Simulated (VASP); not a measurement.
# MgB4C (Cmmm) in VASP: relaxation of cell and atoms with PBE

Aim: the relaxation of cell and atoms of MgB4C with PBE.

Program: VASP 6.6.1. These are calculated values, not measurements. Logs are shortened: lines on timing, memory, paths and dates and some standing lists are left out, and cuts for length are marked.

## (1) The cell of the first run

The structure is orthorhombic, space group Cmmm (No. 65). Conventional cell: a = 5.725 Å, b = 8.654 Å, c = 3.622 Å, α = 90.00°, β = 90.00°, γ = 90.00°. Within 2.4 Å of Mg (site symmetry mmm) lie 2 C at 1.81 Å and 4 B at 2.07 Å. Within 2.2 Å of B (site symmetry m) lie 2 B at 1.64 to 1.98 Å and 1 C at 2.00 Å and 1 Mg at 2.07 Å. Within 2.4 Å of C (site symmetry mmm) lie 2 Mg at 1.81 Å and 4 B at 2.00 Å.

The cell was generated, and may not be a known phase.

## (2) Relaxation of cell and atoms, PBE

INCAR reads:

```
SYSTEM = MgB4C
ALGO = Normal
EDIFF = 1E-7
EDIFFG = -0.01
ENCUT = 840
GGA = PE
GGA_COMPAT = .False.
IBRION = 2
ISIF = 3
ISMEAR = 0
LASPH = .True.
LCHARG = .False.
LREAL = .False.
LWAVE = .False.
NELM = 120
NELMIN = 4
NSW = 100
PREC = Accurate
SIGMA = 0.1
```

KPOINTS reads:

```
k-points
0
Gamma
  8 8 10
  0 0 0
```

POSCAR reads:

```
MgB4C
1.0
    2.8624376692     -4.3268367239      0.0000000000
    2.8624376692      4.3268367239      0.0000000000
    0.0000000000      0.0000000000      3.6219496683
Mg B C
1 4 1
Direct
    0.0000000000      0.0000000000      0.5000000000
    0.7893525221      0.2106474779      0.7730837691
    0.2106474779      0.7893525221      0.7730837691
    0.7893525221      0.2106474779      0.2269162309
    0.2106474779      0.7893525221      0.2269162309
    0.0000000000      0.0000000000      0.0000000000
```

Potentials or basis: VASP PAW PBE potentials, release 64 (Mg_sv, B, C).

Launch:

```
$ cat potpaw_PBE.64/Mg_sv/POTCAR potpaw_PBE.64/B/POTCAR potpaw_PBE.64/C/POTCAR > POTCAR
$ mpirun -np 1 vasp_std > vasp.out
```

OUTCAR:

```text
SYSTEM = MgB4C
   EDIFF = 1E-7
   EDIFFG = -0.01
   ENCUT = 840
   GGA = PE
   IBRION = 2
   ISIF = 3
   ISMEAR = 0
   LASPH = .True.
   LREAL = .False.
   NELM = 120
   NELMIN = 4
   NSW = 100
   PREC = Accurate

 ion  position               nearest neighbor table
   1  0.000  0.000  0.500-   6 1.81   6 1.81   4 2.07   5 2.07   2 2.07   3 2.07
   2  0.789  0.211  0.773-   4 1.64   4 1.98   6 2.00   1 2.07
   3  0.211  0.789  0.773-   5 1.64   5 1.98   6 2.00   1 2.07
   4  0.789  0.211  0.227-   2 1.64   2 1.98   6 2.00   1 2.07
   5  0.211  0.789  0.227-   3 1.64   3 1.98   6 2.00   1 2.07
   6  0.000  0.000  0.000-   1 1.81   1 1.81   3 2.00   4 2.00   5 2.00   2 2.00

  LATTYP: Found a base centered orthorhombic cell.
 ALAT       =     5.7248753384
 B/A-ratio  =     1.5115915957
 C/A-ratio  =     0.6326687402

  Lattice vectors:

 A1 = (   2.8624376692,  -4.3268367239,   0.0000000000)
 A2 = (   2.8624376692,   4.3268367239,   0.0000000000)
 A3 = (   0.0000000000,   0.0000000000,   3.6219496683)

Analysis of symmetry for initial positions (statically):
=====================================================================
 Subroutine PRICEL returns:
 Original cell was already a primitive cell.

 Routine SETGRP: Setting up the symmetry group for a
 base centered orthorhombic supercell.

 Subroutine GETGRP returns: Found  8 space group operations
 (whereof  8 operations were pure point group operations)
 out of a pool of  8 trial point group operations.

The static configuration has the point symmetry D_2h.

Analysis of symmetry for dynamics (positions and initial velocities):
=====================================================================
 Subroutine PRICEL returns:
 Original cell was already a primitive cell.

 Routine SETGRP: Setting up the symmetry group for a
 base centered orthorhombic supercell.

 Subroutine GETGRP returns: Found  8 space group operations
 (whereof  8 operations were pure point group operations)
 out of a pool of  8 trial point group operations.

The dynamic configuration has the point symmetry D_2h.

 Subroutine INISYM returns: Found  8 space group operations
 (whereof  8 operations are pure point group operations),
 and found     1 'primitive' translations

----------------------------------------------------------------------------------------

                                     Primitive cell

  volume of cell :      89.7179

  direct lattice vectors                    reciprocal lattice vectors
     2.862437669 -4.326836724  0.000000000     0.174676293 -0.115557862  0.000000000
     2.862437669  4.326836724  0.000000000     0.174676293  0.115557862  0.000000000
     0.000000000  0.000000000  3.621949668     0.000000000  0.000000000  0.276094394

  length of vectors
     5.187973154  5.187973154  3.621949668     0.209440747  0.209440747  0.276094394

  position of ions in fractional coordinates (direct lattice)
     0.000000000  0.000000000  0.500000000
     0.789352522  0.210647478  0.773083769
     0.210647478  0.789352522  0.773083769
     0.789352522  0.210647478  0.226916231
     0.210647478  0.789352522  0.226916231
     0.000000000  0.000000000  0.000000000

  ion indices of the primitive-cell ions
   primitive index   ion index
                 1           1
                 2           2
                 3           3
                 4           4
                 5           5
                 6           6

----------------------------------------------------------------------------------------

 KPOINTS: k-points

Automatic generation of k-mesh.
 Grid dimensions read from file:
 generate k-points for:    8    8   10

 Generating k-lattice:

  Cartesian coordinates                     Fractional coordinates (reciprocal lattice)
     0.021834537 -0.014444733  0.000000000     0.125000000  0.000000000  0.000000000
     0.021834537  0.014444733  0.000000000     0.000000000  0.125000000  0.000000000
     0.000000000  0.000000000  0.027609439     0.000000000  0.000000000  0.100000000

  Length of vectors
     0.026180093  0.026180093  0.027609439

  Shift w.r.t. Gamma in fractional coordinates (k-lattice)
     0.000000000  0.000000000  0.000000000

 Subroutine IBZKPT returns following result:
 ===========================================

 Found    126 irreducible k-points:

 Following reciprocal coordinates:
            Coordinates               Weight
  0.000000  0.000000  0.000000      1.000000
  0.125000  0.000000  0.000000      4.000000
  0.250000  0.000000  0.000000      4.000000
  0.375000  0.000000  0.000000      4.000000
  0.500000  0.000000  0.000000      2.000000
  0.125000  0.125000  0.000000      2.000000
[... 16 lines left out ...]
  0.125000  0.000000  0.100000      8.000000
  0.250000  0.000000  0.100000      8.000000
 [... further k-points ...]
   k-points           NKPTS =    126   k-points in BZ     NKDIM =    126   number of bands    NBANDS=     17
   number of dos      NEDOS =    301   number of ions     NIONS =      6
   total plane-waves  NPLWV =  90000
   dimension x,y,z NGX =    50 NGY =   50 NGZ =   36
   dimension x,y,z NGXF=   100 NGYF=  100 NGZF=   72
   ions per type =               1   4   1
   NGX,Y,Z   is equivalent  to a cutoff of  16.02, 16.02, 16.52 a.u.
   NGXF,Y,Z  is equivalent  to a cutoff of  32.04, 32.04, 33.05 a.u.
 SYSTEM =  MgB4C
   PREC   = accura    normal or accurate (medium, high low for compatibility)
   ISTART =      0    job   : 0-new  1-cont  2-samecut
   ICHARG =      2    charge: 1-file 2-atom 10-const
   ISPIN  =      1    spin polarized calculation?
   LNONCOLLINEAR =      F non collinear calculations
   LSORBIT =      F    spin-orbit coupling
   LASPH  =      T    aspherical Exc in radial PAW
   ENCUT  =  840.0 eV  61.74 Ry    7.86 a.u.  12.26 12.26  8.56*2*pi/ulx,y,z
   NELM   =    120;   NELMIN=  4; NELMDL= -5     # of ELM steps
   EDIFF  = 0.1E-06   stopping-criterion for ELM
   LREAL  =      F    real-space projection
   EDIFFG = -.1E-01   stopping-criterion for IOM
   NSW    =    100    number of steps for IOM
   IBRION =      2    ionic relax: 0-MD 1-quasi-New 2-CG
   NFREE  =      1    steps in history (QN), initial steepest desc. (CG)
   ISIF   =      3    stress and relaxation
   ISYM   =      2    0-nonsym 1-usesym 2-fastsym
   POTIM  = 0.5000    time-step for ionic-motion
   TEBEG  =    0.0;   TEEND  =   0.0 temperature during run
   PSTRESS=    0.0 pullay stress
   NELECT =      26.0000    total number of electrons
   NUPDOWN=      -1.0000    fix difference up-down
   EMIN   =  10.00;   EMAX   =-10.00  energy-range for DOS
   EFERMI =   0.00;   METHOD = LEGACY
   ISMEAR =     0;   SIGMA  =   0.10  broadening in eV -4-tet -1-fermi 0-gaus
   EFERMI_NEDOS =   21; number of points for ismear=-14 and -15
   IALGO  =     38    algorithm
   IMIX   =      4    mixing-type and parameters
     AMIX     =   0.40;   BMIX     =  1.00
     AMIX_MAG =   1.60;   BMIX_MAG =  1.00
  volume/ion in A,a.u.               =      14.95       100.91
  Fermi-wavevector in a.u.,A,eV,Ry     =   1.083360  2.047254 15.968747  1.173670
  Thomas-Fermi vector in A             =   2.219425
   LORBIT       =      0    0 simple, 1 ext, 2 COOP (PROOUT), +10 PAW based schemes
   GGA     = PE    functional components
   LHFCALC =     F    Hartree Fock is set to
   AEXX    =    0.0000 exact exchange contribution
   IVDW    =     0    specifies the selected vdW correction
   LEPSILON=     F    determine dielectric tensor
   LRPA    =     F    only Hartree local field effects (RPA)
 conjugate gradient relaxation of ions
 non-spin polarized calculation
 Gauss-broadening in eV      SIGMA  =   0.10
  energy-cutoff  :      840.00
  volume of cell :       89.72
 maximum number of plane-waves:      4992
 NGX is ok and might be reduce to    50

--------------------------------------- Ionic step        1  -------------------------------------------

 number of electron      26.0000006 magnetization

 Free energy of the ion-electron system (eV)
  ---------------------------------------------------
  ext. energy  EPLUGINS =         0.00000000
  ---------------------------------------------------
  free energy    TOTEN  =       -26.70536278 eV

  energy without entropy =      -26.69817829  energy(sigma->0) =      -26.70177053

------------------------ aborting loop because EDIFF is reached ----------------------------------------

  FORCE on cell =-STRESS in cart. coord.  units (eV):
  Direction    XX          YY          ZZ          XY          YZ          ZX
  --------------------------------------------------------------------------------------
  -------------------------------------------------------------------------------------
  Total       -0.3518309      0.1289911      0.4479664      0.0000000      0.0000000      0.0000000
  in kB       -6.2829791      2.3035159      7.9997629      0.0000000      0.0000000      0.0000000
  external PRESSURE =       1.3400999 kB  Pullay stress =       0.0000000 kB
[... 101 lines left out ...]
  FREE ENERGIE OF THE ION-ELECTRON SYSTEM (eV)
  ---------------------------------------------------
  free  energy   TOTEN  =       -26.7062391487 eV

  energy  without entropy=      -26.6988713883  energy(sigma->0) =      -26.70255527

 E-fermi :   2.9625     XC(G=0):  -9.6183

 val. band max:        2.9622085086   @ k =  -0.2500   0.2500   0.4000
 cond. band min:       2.9629199228   @ k =  -0.3750   0.3750   0.0000
 fundamental gap:      0.0007114142
 Fermi energy:         2.9624624386

 k-point     1 :       0.0000    0.0000    0.0000
  band No.  band energies     occupation
      1     -71.1568      2.00000
      2     -37.9464      2.00000
      3     -37.9330      2.00000
      4     -37.9080      2.00000
      5     -10.0290      2.00000
      6      -5.5518      2.00000
[... 9 lines left out ...]
     16       5.3596      0.00000
     17       5.6480      0.00000
[... 443 lines left out ...]
      1     -71.1568      2.00000
      2     -37.9462      2.00000
      3     -37.9331      2.00000
      4     -37.9082      2.00000
      5      -9.5987      2.00000
      6      -6.4501      2.00000
[... 9 lines left out ...]
     16       4.6096      0.00000
     17       5.7504      0.00000

 [... further k-points ...]

[... ionic steps 4 to 55 ...]

--------------------------------------- Ionic step       56  -------------------------------------------

 number of electron      26.0000010 magnetization

------------------------ aborting loop because EDIFF is reached ----------------------------------------

  FORCE on cell =-STRESS in cart. coord.  units (eV):
  Direction    XX          YY          ZZ          XY          YZ          ZX
  --------------------------------------------------------------------------------------
  -------------------------------------------------------------------------------------
  Total        0.0845766     -0.0510904     -0.1697465      0.0000000      0.0000000      0.0000000
  in kB        2.2503331     -1.3593650     -4.5164516      0.0000000      0.0000000      0.0000000
  external PRESSURE =      -1.2084945 kB  Pullay stress =       0.0000000 kB
[... 65 lines left out ...]
  energy  without entropy=      -32.6696779062  energy(sigma->0) =      -32.67248031

--------------------------------------- Ionic step       58  -------------------------------------------

 number of electron      26.0000007 magnetization

 Free energy of the ion-electron system (eV)
  ---------------------------------------------------
  ext. energy  EPLUGINS =         0.00000000
  ---------------------------------------------------
  free energy    TOTEN  =       -32.67547066 eV

  energy without entropy =      -32.66963876  energy(sigma->0) =      -32.67255471

 E-fermi :   4.7447     XC(G=0): -10.4501

 val. band max:        4.7264236985   @ k =   0.2500   0.2500   0.4000
 cond. band min:       4.7728531027   @ k =   0.2500   0.1250   0.1000
 fundamental gap:      0.0464294042
 Fermi energy:         4.7447435592

 k-point     1 :       0.0000    0.0000    0.0000
  band No.  band energies     occupation
      1     -71.7116      2.00000
      2     -38.5506      2.00000
      3     -38.4759      2.00000
      4     -38.4288      2.00000
      5     -11.4857      2.00000
      6      -4.6686      2.00000
[... 9 lines left out ...]
     16       8.1535      0.00000
     17       9.4493      0.00000
[... 443 lines left out ...]
      1     -71.7099      2.00000
      2     -38.5584      2.00000
      3     -38.4761      2.00000
      4     -38.4271      2.00000
      5     -10.8154      2.00000
      6      -5.0097      2.00000
[... 9 lines left out ...]
     16       7.6830      0.00000
     17       8.9898      0.00000

 [... further k-points ...]

------------------------ aborting loop because EDIFF is reached ----------------------------------------

  FORCE on cell =-STRESS in cart. coord.  units (eV):
  Direction    XX          YY          ZZ          XY          YZ          ZX
  --------------------------------------------------------------------------------------
  -------------------------------------------------------------------------------------
  Total        0.0160572     -0.0113909      0.0437431      0.0000000      0.0000000      0.0000000
  in kB        0.4275176     -0.3032773      1.1646432      0.0000000      0.0000000      0.0000000
  external PRESSURE =       0.4296278 kB  Pullay stress =       0.0000000 kB
[... 21 lines left out ...]
  FREE ENERGIE OF THE ION-ELECTRON SYSTEM (eV)
  ---------------------------------------------------
  free  energy   TOTEN  =       -32.6754706580 eV

  energy  without entropy=      -32.6696387606  energy(sigma->0) =      -32.67255471

 reached required accuracy - stopping structural energy minimisation
```

Run time: 1.8 h. Hardware: 1 thread of Intel Xeon 6975P-C (Granite Rapids), shared host; peak memory 0.64 GiB.

What came out:

```yaml
Free_energy: -32.6755 eV
Relaxed_volume: 10.03 Å³/atom
Relaxed_cell: a = 3.745 Å, b = 3.745 Å, c = 5.549 Å, α = 90.00°, β = 90.00°, γ = 129.33°
Space_group_after_relaxing_to_0.1_Å: Cmmm (No. 65)
Energy_gained_by_relaxing: 995.0 meV/atom
Ionic_steps: 58
Pressure_after_relaxing: 0.0 GPa
Largest_force_after_relaxing: 0.009 eV/Å
Band_gap_on_the_k_mesh: zero (bands 13 and 14 overlap by 0.68 eV)
```

Forces on the atoms (eV/Å):
```
Mg   0.000  0.000  0.000
B    0.000  0.009 -0.001
B    0.000 -0.009 -0.001
B    0.000  0.009  0.001
B    0.000 -0.009  0.001
C    0.000  0.000  0.000
```

Stress tensor (GPa, compression positive):
```
 0.04  0.00  0.00
 0.00 -0.03  0.00
 0.00  0.00  0.12
```

Step by step:
| step | energy change (eV) | largest force (eV/Å) | pressure (GPa) | volume (Å³) |
| --- | --- | --- | --- | --- |
| 1 | 0.0000 | 0.0488 | 0.13 | 89.72 |
| 3 | -0.0009 | 0.0320 | -0.35 | 89.81 |
| 5 | -0.0072 | 0.0913 | -0.68 | 88.74 |
| 7 | -0.0371 | 0.5847 | -1.75 | 83.73 |
| 9 | -0.1090 | 1.2273 | -0.13 | 72.90 |
| 11 | 2.6850 | 4.7565 | 86.10 | 47.93 |
| 13 | -0.2265 | 1.8433 | 9.34 | 63.51 |
| 15 | -0.3310 | 3.1570 | 47.70 | 51.99 |
| 17 | -1.0525 | 2.8914 | 28.85 | 55.25 |
| 19 | -1.5824 | 2.2417 | 23.10 | 56.22 |
| 21 | -2.8303 | 0.4631 | 6.66 | 60.09 |
| 23 | -3.1621 | 0.4091 | -4.00 | 64.36 |
| 25 | -3.1896 | 0.3893 | -3.34 | 63.89 |
| 27 | -3.3599 | 0.5883 | -0.52 | 61.55 |
| 29 | -3.4641 | 1.1546 | 5.55 | 58.22 |
| 31 | -3.7972 | 1.6115 | 5.17 | 57.03 |
| 33 | -4.1767 | 2.5235 | 42.29 | 49.47 |
| 35 | -4.8598 | 0.9215 | 23.54 | 51.67 |
| 37 | -4.8392 | 0.7342 | 25.61 | 51.36 |
| 39 | -4.8985 | 1.7080 | 28.47 | 52.02 |
| 41 | -5.0720 | 0.7615 | 24.35 | 52.33 |
| 43 | -5.6733 | 0.3337 | 5.35 | 57.35 |
| 45 | -5.7114 | 0.6111 | 0.02 | 59.22 |
| 47 | -5.7812 | 0.5062 | 0.14 | 59.53 |
| 49 | -5.9234 | 0.6966 | 0.03 | 60.84 |
| 51 | -5.9619 | 0.1756 | -1.13 | 60.83 |
| 53 | -5.9683 | 0.0677 | -0.27 | 60.39 |
| 55 | -5.9696 | 0.0180 | 0.08 | 60.20 |
| 57 | -5.9699 | 0.0328 | -0.09 | 60.21 |
| 58 | -5.9701 | 0.0088 | 0.04 | 60.18 |

Final structure:
```
Mg B C
1.0
     1.60222   -3.38445    0.00000
     1.60222    3.38445    0.00000
     0.00000    0.00000    5.54866
Mg B C
1 4 1
Direct
  0.00000 0.00000 0.50000
  0.80093 0.19907 0.83749
  0.19907 0.80093 0.83749
  0.80093 0.19907 0.16251
  0.19907 0.80093 0.16251
  0.00000 0.00000 0.00000
```

Caveat: the volume moved by over 15 % at a fixed basis, so the end points are rough.

The gap in the log of VASP goes by the Fermi energy; the results here count the filled bands.